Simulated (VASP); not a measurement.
Set up this calculation in VASP 6.6.1, as the native input.

```
Task                   : single point
Functional             : PBE
Potentials or basis    : VASP PAW PBE potentials, release 64 (Zr_sv, Sn_d, Te)
Cutoff                 : 520 eV
k mesh                 : 6 × 6 × 6
Occupations            : gaussian, width 0.1 eV
Spin                   : no spin polarisation
Dipole correction      : no
Further INCAR settings : ALGO = Normal; EDIFF = 1e-06; NBANDS = 34
```

The structure of ZrSnTe4 lies in POSCAR:

```
ZrSnTe4
1.0
    5.9340939486      0.0000000000      0.0000000000
    0.0000000000      5.9340939486      0.0000000000
    0.0000000000      0.0000000000      6.1090283341
Zr Sn Te
1 1 4
Direct
    0.0000000000      0.0000000000      0.5000000000
    0.0000000000      0.0000000000      0.0000000000
    0.0000000000      0.5000000000      0.0000000000
    0.5000000000      0.0000000000      0.0000000000
    0.0000000000      0.5000000000      0.5000000000
    0.5000000000      0.0000000000      0.5000000000
```

The cell was generated, and may not be a known phase.

One way to write it, as run:

INCAR

```
PREC = Accurate
ENCUT = 520
EDIFF = 1E-6
ISMEAR = 0
SIGMA = 0.1
LREAL = F
LASPH = T
NELM = 80
ALGO = Normal
ISIF = 2
LWAVE = F
LCHARG = F
GGA = PE
NBANDS = 34
```

KPOINTS

```
Automatic mesh
0
Gamma
  6 6 6
```

Potentials or basis: VASP PAW PBE potentials, release 64 (Zr_sv, Sn_d, Te).

The run is started by

```bash
$ cat potpaw_PBE.64/Zr_sv/POTCAR potpaw_PBE.64/Sn_d/POTCAR potpaw_PBE.64/Te/POTCAR > POTCAR
$ mpirun -np 1 vasp_std > vasp.out
```

It gave:

```yaml
Pressure: 0.0 GPa
Band_gap_on_the_k_mesh: zero (bands 25 and 26 overlap by 1.69 eV)
```

Caveat: spin-orbit coupling is left out, which moves the levels of the heavy elements.

Run time: 3.3 min on 1 thread of AMD EPYC 9R14 (Zen 4), with other jobs on the host, peak memory 0.47 GiB.
